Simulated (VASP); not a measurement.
Here is a VASP 6.6.1 calculation.

INCAR

```
PREC     = Accurate       # precision mode
ENCUT    = 600            # plane-wave cutoff, eV
EDIFF    = 1E-6           # SCF threshold, eV
ISMEAR   = 0              # smearing method
SIGMA    = 0.1            # smearing width, eV
LREAL    = F              # projectors in reciprocal space
LASPH    = T              # aspherical terms in the spheres
NELM     = 120            # most SCF steps
ALGO     = Normal         # electronic algorithm
ISIF     = 2              # what is computed and relaxed
LWAVE    = F              # write WAVECAR
LCHARG   = T              # write CHGCAR
GGA      = PE             # functional
LELF     = T              # ELF
LVHAR    = T            
NBANDS   = 17             # bands
GGA_COMPAT= F
```

Contents of KPOINTS:

```
Automatic mesh
0
Gamma
  4 4 4
```

The input POSCAR:

```
Al4O
1.0
    2.7682536200     -4.8435029700      0.0000000000
    2.7682536200      4.8435029700      0.0000000000
    0.0000000000      0.0000000000      5.6742781600
Al O
4 1
Direct
    0.0000000000      0.0000000000      0.3040317200
    0.0000000000      0.0000000000      0.6959682800
    0.0000000000      0.0000000000      0.9131355200
    0.0000000000      0.0000000000      0.0868644800
    0.5000000000      0.5000000000      0.0000000000
```

Potentials or basis: VASP PAW PBE potentials, release 64 (Al, O).

Command:

```sh
$ cat potpaw_PBE.64/Al/POTCAR potpaw_PBE.64/O/POTCAR > POTCAR
$ mpirun -np 1 vasp_std > vasp.out
```

Q: Predict the pressure.

A: 86.6 GPa.

Q: Predict the largest force.

A: 59.380 eV/Å.

Q: Estimate the band gap on the k mesh.

A: Zero (bands 9 and 10 overlap by 0.56 eV).

Forces on the atoms (eV/Å):
```
Al    0.000   0.000  59.380
Al    0.000   0.000 -59.380
Al    0.000   0.000 -32.771
Al    0.000   0.000  32.771
O     0.000   0.000   0.000
```

Caveat: atoms lie so close that the PAW spheres overlap strongly, which falsifies energies and pressures; the stress differs along the axes, from -9 to 269 GPa; forces of over 1 eV/Å act on the atoms, so gaps and moduli don't describe the material at rest.

The PBE single point behind this (5 atoms in its input) needed 2.1 min on one MPI rank of Intel Xeon (Emerald Rapids). The host was shared, so the time is rough.
